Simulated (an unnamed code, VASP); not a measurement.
One calculation of CrSiC, two programs

```
Cr C Si
1.0
     3.44630   -0.06795   -0.03287
    -1.78200    2.89527   -0.02382
    -0.03206   -0.04534    3.13318
Cr C Si
1 1 1
Direct
  0.00162 0.99348 0.96766
  0.63918 0.29891 0.52537
  0.22471 0.60806 0.52676
```

Alike in both runs: task single point; functional PBE; k mesh 6 × 6 × 6; collinear spin.

```csv
,VASP,unnamed code
version,VASP 6.6.1,unnamed code
potentials or method,"VASP PAW PBE potentials, release 64 (Cr_pv, C, Si), cutoff 520 eV",PAW plane waves
occupations,"fermi-dirac, width 0.1 eV",fermi-dirac
valence electrons in the cell,20,22
```

```csv
,VASP,unnamed code,unnamed code less VASP
gap on the k mesh at the Fermi level (eV),none,none,-
pressure (GPa),15.9,15.9,-0.02
"traceless stress, the component that is largest in VASP (GPa)",-7.87,-7.79,+0.075
rms of the force components (eV/Å),2.483,2.480,-0.0025
net moment per atom (μB),0.80,0.79,-0.003
size of the moment on the site where the two differ most (μB),2.34,2.12,-0.221
```

Site moments also hang on the region over which each program counts them. Atom by atom the forces differ by 0.013 eV/Å (rms over components). A gap of «none» marks a metal or a gap that the smearing closes. VASP's potentials hold 20 valence electrons a cell and the unnamed code's 22, so a difference there can come from the potentials and not from the codes.

The k mesh is coarse, so the values compare programs but aren't converged.
